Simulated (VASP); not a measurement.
# TeWSe in VASP: single point with PBEsol+D3(BJ)

Aim: the single point of TeWSe with PBEsol+D3(BJ).

Everything below comes from runs of VASP 6.6.1. Logs are shortened: lines on timing, memory, paths and dates and some standing lists are left out, and cuts for length are marked.

## (1) The cell of the first run

The cell holds a slab with vacuum, 3 atoms: a = 3.368 Å, b = 3.368 Å, c = 25.020 Å, α = 90.00°, β = 90.00°, γ = 120.00°.

## (2) Single point, PBEsol+D3(BJ)

File INCAR:

```
ALGO = Normal ; DIPOL = 0.5 0.5 0.620
EDIFF = 1E-6 ; ENCUT = 400
GGA = PS ; GGA_COMPAT = F
IDIPOL = 3 ; ISIF = 2
ISMEAR = 0 ; IVDW = 12
LASPH = T ; LCHARG = T
LDIPOL = T ; LELF = T
LREAL = F ; LVACPOTAV = T
LVHAR = T ; LWAVE = F
NBANDS = 20 ; NELM = 120
NELMDL = -8 ; PREC = Accurate
SIGMA = 0.04
```

File KPOINTS:

```
k-points
0
Gamma
  12 12 1
```

File POSCAR:

```
TeWSe
1.0
    3.3683163417      0.0000000000      0.0000000000
   -1.6841581709      2.9170475199      0.0000000000
    0.0000000000      0.0000000000     25.0200000000
Se W Te
1 1 1
Direct
    0.0000000000      0.0000000000      0.5523897341
    0.6666666667      0.3333333333      0.6169317258
    0.0000000000      0.0000000000      0.6915245014
```

Potentials or basis: VASP PAW PBE potentials, release 64 (Se, W_sv, Te).

The run is started by

```sh
> cat potpaw_PBE.64/Se/POTCAR potpaw_PBE.64/W_sv/POTCAR potpaw_PBE.64/Te/POTCAR > POTCAR
> mpirun -np 1 vasp_std > vasp.out
```

OUTCAR:

```text
EDIFF = 1E-6
   ENCUT = 400
   GGA = PS
   ISIF = 2
   ISMEAR = 0
   IVDW = 12
   LASPH = T
   LREAL = F
   NELM = 120
   NELMDL = -8
   PREC = Accurate
 IVDW          = 12

 ion  position               nearest neighbor table
   1  0.000  0.000  0.552-   2 2.53   2 2.53   2 2.53
   2  0.667  0.333  0.617-   1 2.53   1 2.53   1 2.53   3 2.70   3 2.70   3 2.70
   3  0.000  0.000  0.692-   2 2.70   2 2.70   2 2.70

  LATTYP: Found a hexagonal cell.
 ALAT       =     3.3683163417
 C/A-ratio  =     7.4280434086

  Lattice vectors:

 A1 = (   3.3683163417,   0.0000000000,   0.0000000000)
 A2 = (  -1.6841581709,   2.9170475199,   0.0000000000)
 A3 = (   0.0000000000,   0.0000000000,  25.0200000000)

Analysis of symmetry for initial positions (statically):
=====================================================================
 Subroutine PRICEL returns:
 Original cell was already a primitive cell.

 Routine SETGRP: Setting up the symmetry group for a
 hexagonal supercell.

 Subroutine GETGRP returns: Found  6 space group operations
 (whereof  6 operations were pure point group operations)
 out of a pool of 24 trial point group operations.

The static configuration has the point symmetry C_3v.

Analysis of symmetry for dynamics (positions and initial velocities):
=====================================================================
 Subroutine PRICEL returns:
 Original cell was already a primitive cell.

 Routine SETGRP: Setting up the symmetry group for a
 hexagonal supercell.

 Subroutine GETGRP returns: Found  6 space group operations
 (whereof  6 operations were pure point group operations)
 out of a pool of 24 trial point group operations.

The dynamic configuration has the point symmetry C_3v.

 Subroutine INISYM returns: Found  6 space group operations
 (whereof  6 operations are pure point group operations),
 and found     1 'primitive' translations

----------------------------------------------------------------------------------------

                                     Primitive cell

  volume of cell :     245.8350

  direct lattice vectors                    reciprocal lattice vectors
     3.368316342  0.000000000  0.000000000     0.296884229  0.171406190  0.000000000
    -1.684158171  2.917047520  0.000000000     0.000000000  0.342812379  0.000000000
     0.000000000  0.000000000 25.020000000     0.000000000  0.000000000  0.039968026

  length of vectors
     3.368316342  3.368316342 25.020000000     0.342812379  0.342812379  0.039968026

  position of ions in fractional coordinates (direct lattice)
     0.000000000  0.000000000  0.552389734
     0.666666667  0.333333333  0.616931726
     0.000000000  0.000000000  0.691524501

  ion indices of the primitive-cell ions
   primitive index   ion index
                 1           1
                 2           2
                 3           3

----------------------------------------------------------------------------------------

 KPOINTS: k-points

Automatic generation of k-mesh.
 Grid dimensions read from file:
 generate k-points for:   12   12    1

 Generating k-lattice:

  Cartesian coordinates                     Fractional coordinates (reciprocal lattice)
     0.024740352  0.014283849  0.000000000     0.083333333  0.000000000  0.000000000
     0.000000000  0.028567698  0.000000000     0.000000000  0.083333333  0.000000000
     0.000000000  0.000000000  0.039968026     0.000000000  0.000000000  1.000000000

  Length of vectors
     0.028567698  0.028567698  0.039968026

  Shift w.r.t. Gamma in fractional coordinates (k-lattice)
     0.000000000  0.000000000  0.000000000

 Subroutine IBZKPT returns following result:
 ===========================================

 Found     19 irreducible k-points:

 Following reciprocal coordinates:
            Coordinates               Weight
  0.000000  0.000000  0.000000      1.000000
  0.083333  0.000000  0.000000      6.000000
  0.166667  0.000000  0.000000      6.000000
  0.250000  0.000000  0.000000      6.000000
  0.333333  0.000000  0.000000      6.000000
  0.416667  0.000000  0.000000      6.000000
[... 11 lines left out ...]
  0.333333  0.250000  0.000000     12.000000
  0.333333  0.333333  0.000000      2.000000
   k-points           NKPTS =     19   k-points in BZ     NKDIM =     19   number of bands    NBANDS=     20
   number of dos      NEDOS =    301   number of ions     NIONS =      3
   total plane-waves  NPLWV =  96768
   dimension x,y,z NGX =    24 NGY =   24 NGZ =  168
   dimension x,y,z NGXF=    48 NGYF=   48 NGZF=  336
   ions per type =               1   1   1
   NGX,Y,Z   is equivalent  to a cutoff of  11.85, 11.85, 11.16 a.u.
   NGXF,Y,Z  is equivalent  to a cutoff of  23.69, 23.69, 22.33 a.u.
 SYSTEM =  unknown system
   PREC   = accura    normal or accurate (medium, high low for compatibility)
   ISTART =      0    job   : 0-new  1-cont  2-samecut
   ICHARG =      2    charge: 1-file 2-atom 10-const
   ISPIN  =      1    spin polarized calculation?
   LNONCOLLINEAR =      F non collinear calculations
   LSORBIT =      F    spin-orbit coupling
   LASPH  =      T    aspherical Exc in radial PAW
   ENCUT  =  400.0 eV  29.40 Ry    5.42 a.u.   5.49  5.49 40.80*2*pi/ulx,y,z
   NELM   =    120;   NELMIN=  2; NELMDL= -8     # of ELM steps
   EDIFF  = 0.1E-05   stopping-criterion for ELM
   LREAL  =      F    real-space projection
   EDIFFG = 0.1E-04   stopping-criterion for IOM
   NSW    =      0    number of steps for IOM
   IBRION =     -1    ionic relax: 0-MD 1-quasi-New 2-CG
   NFREE  =      0    steps in history (QN), initial steepest desc. (CG)
   ISIF   =      2    stress and relaxation
   ISYM   =      2    0-nonsym 1-usesym 2-fastsym
   POTIM  = 0.5000    time-step for ionic-motion
   TEBEG  =    0.0;   TEEND  =   0.0 temperature during run
   PSTRESS=    0.0 pullay stress
   NELECT =      26.0000    total number of electrons
   NUPDOWN=      -1.0000    fix difference up-down
   EMIN   =  10.00;   EMAX   =-10.00  energy-range for DOS
   EFERMI =   0.00;   METHOD = LEGACY
   ISMEAR =     0;   SIGMA  =   0.04  broadening in eV -4-tet -1-fermi 0-gaus
   EFERMI_NEDOS =   21; number of points for ismear=-14 and -15
   IALGO  =     38    algorithm
   IMIX   =      4    mixing-type and parameters
     AMIX     =   0.40;   BMIX     =  1.00
     AMIX_MAG =   1.60;   BMIX_MAG =  1.00
  volume/ion in A,a.u.               =      81.94       552.99
  Fermi-wavevector in a.u.,A,eV,Ry     =   0.774197  1.463020  8.155070  0.599381
  Thomas-Fermi vector in A             =   1.876202
   LORBIT       =      0    0 simple, 1 ext, 2 COOP (PROOUT), +10 PAW based schemes
   GGA     = PS    functional components
   LHFCALC =     F    Hartree Fock is set to
   AEXX    =    0.0000 exact exchange contribution
   IVDW    =    12    specifies the selected vdW correction
   LEPSILON=     F    determine dielectric tensor
   LRPA    =     F    only Hartree local field effects (RPA)
 non-spin polarized calculation
 Gauss-broadening in eV      SIGMA  =   0.04
  energy-cutoff  :      400.00
  volume of cell :      245.83
 maximum number of plane-waves:      4537
 NGX is ok and might be reduce to    24
   NGX = 11   NGY = 11   NGZ = 81

 dipolmoment           0.000000      0.000000      0.000001 electrons x Angstroem

 number of electron      26.0000003 magnetization

 dipolmoment           0.000000      0.000000     -0.036439 electrons x Angstroem

 Free energy of the ion-electron system (eV)
  ---------------------------------------------------
  ext. energy  EPLUGINS =         0.00000000
  ---------------------------------------------------
  free energy    TOTEN  =       -22.04522499 eV

  energy without entropy =      -22.04522499  energy(sigma->0) =      -22.04522499

 E-fermi :  -1.3708     XC(G=0):  -3.3489

 val. band max:       -1.7387206906   @ k =   0.3333   0.3333   0.0000
 cond. band min:      -0.2094625828   @ k =   0.3333   0.3333   0.0000
 fundamental gap:      1.5292581078
 Fermi energy:        -1.3708388672

 k-point     1 :       0.0000    0.0000    0.0000
  band No.  band energies     occupation
      1     -75.5308      2.00000
      2     -39.7998      2.00000
      3     -39.6729      2.00000
      4     -39.6729      2.00000
      5     -15.9595      2.00000
      6     -14.4569      2.00000
[... 12 lines left out ...]
     19       3.1038      0.00000
     20       3.2916      0.00000

 k-point     2 :       0.0833    0.0000    0.0000
  band No.  band energies     occupation
      1     -75.5303      2.00000
      2     -39.7974      2.00000
      3     -39.6852      2.00000
      4     -39.6758      2.00000
      5     -15.8631      2.00000
      6     -14.3804      2.00000
[... 12 lines left out ...]
     19       3.3350      0.00000
     20       3.4198      0.00000

 k-point     3 :       0.1667    0.0000    0.0000
  band No.  band energies     occupation
      1     -75.5290      2.00000
      2     -39.7908      2.00000
      3     -39.7188      2.00000
      4     -39.6837      2.00000
      5     -15.5913      2.00000
      6     -14.1514      2.00000
[... 12 lines left out ...]
     19       3.7394      0.00000
     20       3.7910      0.00000

 k-point     4 :       0.2500    0.0000    0.0000
  band No.  band energies     occupation
      1     -75.5271      2.00000
      2     -39.7818      2.00000
      3     -39.7643      2.00000
      4     -39.6945      2.00000
      5     -15.1994      2.00000
      6     -13.7736      2.00000
[... 314 lines left out ...]
 k-point    18 :       0.3333    0.2500    0.0000
  band No.  band energies     occupation
      1     -75.5228      2.00000
      2     -39.8233      2.00000
      3     -39.7683      2.00000
      4     -39.7603      2.00000
      5     -14.1927      2.00000
      6     -12.2422      2.00000
[... 12 lines left out ...]
     19       4.7804      0.00000
     20       6.0781      0.00000

 k-point    19 :       0.3333    0.3333    0.0000
  band No.  band energies     occupation
      1     -75.5226      2.00000
      2     -39.8095      2.00000
      3     -39.7897      2.00000
      4     -39.7591      2.00000
      5     -14.1340      2.00000
      6     -12.1125      2.00000
[... 12 lines left out ...]
     19       4.1964      0.00000
     20       6.4819      0.00000

------------------------ aborting loop because EDIFF is reached ----------------------------------------

 Edisp (eV)   -0.96903

 E8    (eV) :    -0.6880

  FORCE on cell =-STRESS in cart. coord.  units (eV):
  Direction    XX          YY          ZZ          XY          YZ          ZX
  --------------------------------------------------------------------------------------
  -------------------------------------------------------------------------------------
  Total      -0.40367    -0.40367     0.35679     0.00000    -0.00000    -0.00000
  in kB      -2.63082    -2.63082     2.32531     0.00000    -0.00000    -0.00000
  external pressure =       -0.98 kB  Pullay stress =        0.00 kB

 VOLUME and BASIS-vectors are now :
 -----------------------------------------------------------------------------
  energy-cutoff  :      400.00
  volume of cell :      245.83
      direct lattice vectors                 reciprocal lattice vectors
     3.368316342  0.000000000  0.000000000     0.296884229  0.171406190  0.000000000
    -1.684158171  2.917047520  0.000000000     0.000000000  0.342812379  0.000000000
     0.000000000  0.000000000 25.020000000     0.000000000  0.000000000  0.039968026

 POSITION                                       TOTAL-FORCE (eV/Angst)
 -----------------------------------------------------------------------------------
      0.00000      0.00000     13.82079        -0.000000      0.000000     -0.135121
      1.68416      0.97235     15.43563         0.000000     -0.000000      0.046703
      0.00000      0.00000     17.30194        -0.000000      0.000000      0.088417
 -----------------------------------------------------------------------------------
    total drift:                               -0.000000     -0.000000      0.000551

  FREE ENERGIE OF THE ION-ELECTRON SYSTEM (eV)
  ---------------------------------------------------
  free  energy   TOTEN  =       -23.0142577113 eV

  energy  without entropy=      -23.0142577113  energy(sigma->0) =      -23.01425771

 vacuum level on the upper side and lower side of the slab         2.931         3.602
```

Wall time 2.1 min (1 thread of Intel Xeon 8481C, shared host); peak memory 0.34 GiB.

What came out:

| Property | Result |
| --- | --- |
| Free energy | -23.0143 eV |
| Largest force | 0.135 eV/Å |
| Band gap on the k mesh | 1.53 eV |
| Dispersion energy per atom | -0.323 eV |

Forces in eV/Å, atoms in the order of the input:
```
Se   0.000  0.000 -0.135
W    0.000  0.000  0.047
Te   0.000  0.000  0.088
```

Caveat: the PAW data sets were made with another functional, which shifts forces and pressure a little; spin-orbit coupling is left out, which moves the levels of the heavy elements.
